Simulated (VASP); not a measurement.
Set up this calculation in VASP 6.6.1, as the native input.

```
Task                   : single point
Functional             : r2SCAN
Potentials or basis    : VASP PAW PBE potentials, release 64 (Zr_sv, S)
Cutoff                 : 520 eV
k mesh                 : 16 × 16 × 16
Occupations            : gaussian, width 0.15 eV
Spin                   : no spin polarisation
Dipole correction      : no
Further INCAR settings : ALGO = Normal; EDIFF = 1e-06; NBANDS = 16
```

ZrS:

```xyz
2
Lattice="0.0000 2.6250 2.6250 2.6250 0.0000 2.6250 2.6250 2.6250 0.0000" Properties=species:S:1:pos:R:3 pbc="T T T"
Zr   -0.2500    0.0000    0.0000
S     2.6250    2.6250    2.6250
```

This cell differs from its parent crystal: all Zr atoms moved -0.250 Å, as atom 1 along Cartesian [1 0 0].

One way to write it, as run:

POSCAR

```
ZrS
1.0
    0.0000000000      2.6250000000      2.6250000000
    2.6250000000      0.0000000000      2.6250000000
    2.6250000000      2.6250000000      0.0000000000
Zr S
1 1
Direct
    0.0476190476     -0.0476190476     -0.0476190476
    0.5000000000      0.5000000000      0.5000000000
```

INCAR.step1

```
SYSTEM = ZrS
ALGO     = Normal         ! electronic algorithm
EDIFF    = 1E-4           ! SCF threshold, eV
ENCUT    = 520            ! plane-wave cutoff, eV
GGA      = PE             ! functional
ISMEAR   = 0              ! smearing method
LASPH    = .TRUE.         ! aspherical terms in the spheres
LCHARG   = .FALSE.        ! write CHGCAR
LREAL    = .FALSE.        ! projectors in reciprocal space
LWAVE    = .TRUE.         ! write WAVECAR
NBANDS   = 16             ! bands
NELM     = 100            ! most SCF steps
PREC     = Accurate       ! precision mode
SIGMA    = 0.15           ! smearing width, eV
```

INCAR.step2

```
SYSTEM = ZrS
ALGO     = Normal         ! electronic algorithm
EDIFF    = 1E-6           ! SCF threshold, eV
ENCUT    = 520            ! plane-wave cutoff, eV
ISIF     = 2              ! what is computed and relaxed
ISMEAR   = 0              ! smearing method
ISTART   = 1            
LASPH    = .TRUE.         ! aspherical terms in the spheres
LCHARG   = .FALSE.        ! write CHGCAR
LMIXTAU  = .TRUE.       
LREAL    = .FALSE.        ! projectors in reciprocal space
LWAVE    = .FALSE.        ! write WAVECAR
METAGGA  = R2SCAN         ! meta-GGA
NBANDS   = 16             ! bands
NELM     = 100            ! most SCF steps
PREC     = Accurate       ! precision mode
SIGMA    = 0.15           ! smearing width, eV
```

KPOINTS

```
k-points
0
G
  16 16 16
  0 0 0
```

Potentials or basis: VASP PAW PBE potentials, release 64 (Zr_sv, S).

Launch:

```sh
$ cat potpaw_PBE.64/Zr_sv/POTCAR potpaw_PBE.64/S/POTCAR > POTCAR
$ cp INCAR.step1 INCAR
$ mpirun -np 1 vasp_std > vasp.out
$ cp INCAR.step2 INCAR
$ mpirun -np 1 vasp_std > vasp.out
```

It gave:

```yaml
Pressure: 1.8 GPa
Largest_force: 1.782 eV/Å
Band_gap_on_the_k_mesh: zero (bands 9 and 10 overlap by 2.38 eV)
```

Caveat: the cell differs from its parent crystal (all Zr atoms moved -0.250 Å, as atom 1 along Cartesian [1 0 0]); the stress differs along the axes, from -3 to 11 GPa; the PAW data sets were made with another functional, which shifts forces and pressure a little.

It took 11 min on 1 thread of Intel(R) Xeon(R) 6975P-C (Granite Rapids), with other jobs on the host, peak memory 0.32 GiB.
